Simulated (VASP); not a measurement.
# Ni (Fm-3m) in VASP: further runs, part 2 of 2

VASP 6.6.1.

## (3) Relaxation of cell and atoms, LDA, collinear spin, ferromagnetic start

This run uses another cell than the first one, of 10.94 Å³/atom.

INCAR

```
  PREC = Accurate
  ENCUT = 600
  EDIFF = 1E-7
  ISMEAR = 0
  SIGMA = 0.05
  LREAL = F
  LASPH = T
  NELM = 200
  ALGO = Normal
  ISIF = 3
  LWAVE = F
  LCHARG = F
  ISPIN = 2
  MAGMOM = 1.5
  LORBIT = 11
  LMAXMIX = 4
  IBRION = 2
  NSW = 80
  EDIFFG = -0.02
  GGA_COMPAT = F
  NELMIN = 4
```

KPOINTS

```
regular mesh
0
Gamma
  8 8 8
```

POSCAR

```
Ni
1.0
    0.0000000000      1.7619350000      1.7619350000
    1.7619350000      0.0000000000      1.7619350000
    1.7619350000      1.7619350000      0.0000000000
Ni
1
Direct
    0.0000000000      0.0000000000      0.0000000000
```

Potentials or basis: VASP PAW LDA potentials, release 64 (Ni).

Launch:

```sh
$ cat potpaw_LDA.64/Ni/POTCAR > POTCAR
$ mpirun -np 1 vasp_std > vasp.out
```

OUTCAR:

```text
PREC = Accurate
   ENCUT = 600
   EDIFF = 1E-7
   ISMEAR = 0
   LREAL = F
   LASPH = T
   NELM = 200
   ISIF = 3
   ISPIN = 2
   LORBIT = 11
   IBRION = 2
   NSW = 80
   EDIFFG = -0.02
   NELMIN = 4

 ion  position               nearest neighbor table
   1  0.000  0.000  0.000-

  LATTYP: Found a face centered cubic cell.
 ALAT       =     3.5238700000

  Lattice vectors:

 A1 = (   0.0000000000,   1.7619350000,   1.7619350000)
 A2 = (   1.7619350000,   0.0000000000,   1.7619350000)
 A3 = (   1.7619350000,   1.7619350000,   0.0000000000)

Analysis of symmetry for initial positions (statically):
=====================================================================
 Subroutine PRICEL returns:
 Original cell was already a primitive cell.

 Routine SETGRP: Setting up the symmetry group for a
 face centered cubic supercell.

 Subroutine GETGRP returns: Found 48 space group operations
 (whereof 48 operations were pure point group operations)
 out of a pool of 48 trial point group operations.

The static configuration has the point symmetry O_h .

Analysis of symmetry for dynamics (positions and initial velocities):
=====================================================================
 Subroutine PRICEL returns:
 Original cell was already a primitive cell.

 Routine SETGRP: Setting up the symmetry group for a
 face centered cubic supercell.

 Subroutine GETGRP returns: Found 48 space group operations
 (whereof 48 operations were pure point group operations)
 out of a pool of 48 trial point group operations.

[... 162 lines left out ...]

 E-fermi :   8.9339     XC(G=0): -13.5820

 val. band max:        8.9159388515   @ k =  -0.2500   0.3750   0.1250
 cond. band min:       8.9621970319   @ k =   0.3750   0.3750   0.0000
 fundamental gap:      0.0462581804
 Fermi energy:         8.9339063015

 spin component 1

 k-point     1 :       0.0000    0.0000    0.0000
  band No.  band energies     occupation
      1      -0.0123      1.00000
      2       6.5580      1.00000
      3       6.5580      1.00000
      4       6.5580      1.00000
      5       7.6851      1.00000
      6       7.6851      1.00000
      7      32.6764      0.00000
      8      36.3756      0.00000
      9      36.3756      0.00000
     10      36.3756      0.00000
[... 719 lines left out ...]
--------------------------------------- Ionic step        4  -------------------------------------------

 number of electron       9.9999993 magnetization       0.6992183

 Free energy of the ion-electron system (eV)
  ---------------------------------------------------
  ext. energy  EPLUGINS =         0.00000000
  ---------------------------------------------------
  free energy    TOTEN  =        -6.57499433 eV

  energy without entropy =       -6.57287968  energy(sigma->0) =       -6.57393701

 E-fermi :  10.1937     XC(G=0): -14.0959

 val. band max:       10.1751359597   @ k =  -0.2500   0.3750   0.1250
 cond. band min:      10.2040097585   @ k =   0.3750   0.3750   0.0000
 fundamental gap:      0.0288737988
 Fermi energy:        10.1936720924

 spin component 1

 k-point     1 :       0.0000    0.0000    0.0000
  band No.  band energies     occupation
      1       0.6474      1.00000
      2       7.5924      1.00000
      3       7.5924      1.00000
      4       7.5924      1.00000
      5       8.8671      1.00000
      6       8.8671      1.00000
      7      34.6543      0.00000
      8      39.0426      0.00000
      9      39.0426      0.00000
     10      39.0426      0.00000
[... 643 lines left out ...]
  FREE ENERGIE OF THE ION-ELECTRON SYSTEM (eV)
  ---------------------------------------------------
  free  energy   TOTEN  =        -6.5749943285 eV

  energy  without entropy=       -6.5728796840  energy(sigma->0) =       -6.57393701

 reached required accuracy - stopping structural energy minimisation

 total charge

# of ion       s       p       d       tot
------------------------------------------
    1        0.536   0.577   8.358   9.471

 magnetization (x)

# of ion       s       p       d       tot
------------------------------------------
    1        0.000  -0.011   0.707   0.696
```

CONTCAR:

```text
Ni
   1.00000000000000
    -0.0000000000000000    1.7124262508189796    1.7124262508189796
     1.7124262508189796   -0.0000000000000000    1.7124262508189796
     1.7124262508189796    1.7124262508189796    0.0000000000000000
  Ni
     1
Direct
     0.0000000000000000    0.0000000000000000    0.0000000000000000

  0.00000000E+00  0.00000000E+00  0.00000000E+00
```

Wall time 20 s (1 thread of Intel Xeon 8481C, shared host); peak memory 0.13 GiB.

What came out:

| Property | Result |
| --- | --- |
| Free energy | -6.5750 eV |
| Relaxed volume | 10.04 Å³/atom |
| Relaxed cell | a = 2.422 Å, b = 2.422 Å, c = 2.422 Å, α = 60.00°, β = 60.00°, γ = 60.00° |
| Space group after relaxing (to 0.1 Å) | Fm-3m (No. 225) |
| Energy gained by relaxing | 53.4 meV/atom |
| Ionic steps | 4 |
| Pressure after relaxing | 0.1 GPa |
| Net moment | 0.70 μB per cell |
| Site moments | Ni +0.70 μB |
| Valence electrons inside the program's atomic spheres | Ni 9.47 |

Step by step:
| step | energy change (eV) | largest force (eV/Å) | pressure (GPa) | volume (Å³) |
| --- | --- | --- | --- | --- |
| 1 | 0.0000 | 0.0000 | -17.55 | 10.94 |
| 2 | 0.0224 | 0.0000 | 29.78 | 9.15 |
| 3 | -0.0533 | 0.0000 | -0.35 | 10.06 |
| 4 | -0.0534 | 0.0000 | 0.06 | 10.04 |

Final structure:
```cif
data_structure
_symmetry_space_group_name_H-M 'P 1'
_symmetry_Int_Tables_number 1
_cell_length_a 2.4217
_cell_length_b 2.4217
_cell_length_c 2.4217
_cell_angle_alpha 60.000
_cell_angle_beta 60.000
_cell_angle_gamma 60.000
_cell_volume 10.04
loop_
_atom_site_label
_atom_site_type_symbol
_atom_site_fract_x
_atom_site_fract_y
_atom_site_fract_z
_atom_site_occupancy
Ni1 Ni 0.00000 0.00000 0.00000 1
```

Levels at points of the mesh, in eV from the Fermi level:
Spin up:
```
           k point  band 3  band 4  band 5  band 6  band 7  band 8
(0.00, 0.00, 0.00)   -2.60   -2.60   -1.33   -1.33   24.46   28.85
(0.50, 0.00, 0.00)   -2.62   -0.54   -0.54   -0.40    6.29   22.95
(0.50, 0.50, 0.00)   -0.52   -0.36   -0.36    2.51   10.00   15.53
```
Spin down:
```csv
k point,band 2,band 3,band 4,band 5,band 6,band 7,band 8,band 9
"(0.00, 0.00, 0.00)",-1.91,-1.91,-1.91,-0.66,-0.66,24.48,28.93,28.93
"(0.50, 0.00, 0.00)",-1.98,-1.98,-0.33,0.21,0.21,6.74,22.95,26.14
"(0.50, 0.50, 0.00)",-4.03,0.17,0.43,0.43,2.60,10.34,15.65,15.65
```

Caveat: the k points lie up to 0.40 Å⁻¹ apart in the final cell. Zero-point motion and thermal expansion aren't in these numbers.
